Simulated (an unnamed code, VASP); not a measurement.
**Ge2Sb2Te5: VASP beside the unnamed code**

File INCAR:

```
PREC = Accurate ; ENCUT = 520
EDIFF = 1E-6 ; ISMEAR = 0
SIGMA = 0.03 ; LREAL = False
LASPH = True ; NELM = 60
ALGO = Normal ; ISIF = 2
LWAVE = False ; LCHARG = False
GGA = PE ; NBANDS = 44
```

File KPOINTS:

```
Automatic mesh
0
Gamma
  12 12 2
```

The input POSCAR:

```
Ge2Sb2Te5
1.0
    4.2748639088      0.0000000000      0.0000000000
   -2.1374319544      3.7021407427      0.0000000000
    0.0000000000      0.0000000000     15.1154912950
Ge Sb Te
2 2 5
Direct
    0.0000000000      0.0000000000      0.3314713560
    0.0000000000      0.0000000000      0.6685286440
    0.3333333333      0.6666666667      0.1121550832
    0.6666666667      0.3333333333      0.8878449168
    0.0000000000      0.0000000000      0.0000000000
    0.3333333333      0.6666666667      0.7913602895
    0.6666666667      0.3333333333      0.2086397105
    0.3333333333      0.6666666667      0.4097504733
    0.6666666667      0.3333333333      0.5902495267
```

Input for the unnamed code:

```yaml
crystal:
  lattice:
    - [4.2748639088, 0.0, 0.0]
    - [-2.1374319544, 3.7021407427, 0.0]
    - [0.0, 0.0, 15.115491295]
  atoms:
    - { symbol: Ge, position: [0.0, 0.0, 0.331471356] }
    - { symbol: Ge, position: [0.0, 0.0, 0.668528644] }
    - { symbol: Sb, position: [0.3333333333, 0.6666666667, 0.1121550832] }
    - { symbol: Sb, position: [0.6666666667, 0.3333333333, 0.8878449168] }
    - { symbol: Te, position: [0.0, 0.0, 0.0] }
    - { symbol: Te, position: [0.3333333333, 0.6666666667, 0.7913602895] }
    - { symbol: Te, position: [0.6666666667, 0.3333333333, 0.2086397105] }
    - { symbol: Te, position: [0.3333333333, 0.6666666667, 0.4097504733] }
    - { symbol: Te, position: [0.6666666667, 0.3333333333, 0.5902495267] }
basis:
  ecutwfc: 420
kpoints:
  mp_grid: { grid: [12, 12, 2] }
hamiltonian:
  xc: pbe
  pseudopotentials: { kind: paw, paw: { folder: soft_1 } }
scf:
  occupations: { method: gaussian, width: 0.03 }
output:
  forces: true
  stress: true
  eigenvalues: true
```

Alike in both runs: task single point; functional PBE; k mesh 12 × 12 × 2; occupations gaussian, width 0.03 eV; no spin polarisation.

|  | VASP | unnamed code |
| --- | --- | --- |
| version | VASP 6.6.1 | unnamed code |
| potentials or method | VASP PAW PBE potentials, release 64 (Ge_d, Sb, Te) | scalar-relativistic, plane waves, PAW |
| plane-wave cutoff (eV) | 520 | 420 |
| valence electrons in the cell | 68 | 138 |

|  | VASP | unnamed code | unnamed code less VASP |
| --- | --- | --- | --- |
| gap on the k mesh at the Fermi level (eV) | none | none | - |
| pressure (GPa) | 10.4 | 10.5 | +0.04 |
| traceless stress, the component that is largest in VASP (GPa) | 1.41 | 1.48 | +0.071 |
| rms of the force components (eV/Å) | 0.522 | 0.512 | -0.0097 |

Atom by atom the forces differ by 0.011 eV/Å (rms over components). A gap of «none» marks a metal or a gap that the smearing closes. VASP's potentials hold 68 valence electrons a cell and the unnamed code's 138, so a difference there can come from the potentials and not from the codes.

Neither program's run includes spin-orbit coupling.

Run times:

|  | VASP | unnamed code |
| --- | --- | --- |
| wall time | not given | 44 s |
| run on | 1 core | 2 threads |
| processor | Intel Xeon Platinum 8488C (Sapphire Rapids) | Arm Neoverse N1 |
| launch command | `mpirun -np 1 vasp_std > vasp.out` | `dft run input.yaml --threads 2 --pin off --max-ram 4096MiB --backend cpu --events-out ev --progress --plain --runs-dir out` |

Each time is that of a single run on a shared host, so it is rough. A run may also have computed things that aren't shown. The unnamed code was a development build. These times show the scale of the cost.
